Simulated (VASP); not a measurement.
CdS (Greenockite), 4 atoms in the cell. Symmetry: P6_3mc, No. 186, hexagonal system. Conventional cell: a = 4.165 Å, b = 4.165 Å, c = 6.766 Å, α = 90.00°, β = 90.00°, γ = 120.00°. Cd (site symmetry 3m) has 4 S at 2.54 to 2.55 Å within 3.4 Å. S (site symmetry 3m) has 4 Cd at 2.54 to 2.55 Å within 3.4 Å. 

```yaml
Program: VASP 6.6.1
Task: single point
Functional: r2SCAN
Potentials_or_basis: VASP PAW PBE potentials, release 64 (Cd, S)
Cutoff: 550 eV
k_mesh: 6 × 6 × 2
Occupations: gaussian, width 0.01 eV
Spin: no spin polarisation
Dipole_correction: no
Further_INCAR_settings: ALGO = Normal; EDIFF = 1e-06; NBANDS = 26
```

Potentials or basis: VASP PAW PBE potentials, release 64 (Cd, S).

Launch:

```console
$ cat potpaw_PBE.64/Cd/POTCAR potpaw_PBE.64/S/POTCAR > POTCAR
$ cp INCAR.step1 INCAR
$ mpirun -np 1 vasp_std > vasp.out
$ cp INCAR.step2 INCAR
$ mpirun -np 1 vasp_std > vasp.out
```

Hardware: 1 thread of Intel(R) Xeon(R) Platinum 8375C CPU @ 2.90GHz (Ice Lake), with other jobs on the host.

Q: How long does it take, and how much memory?

A: Wall time 99 s on 1 thread of Intel(R) Xeon(R) Platinum 8375C CPU @ 2.90GHz (Ice Lake), with other jobs on the host, peak memory 0.25 GiB. Counts: k points 14.
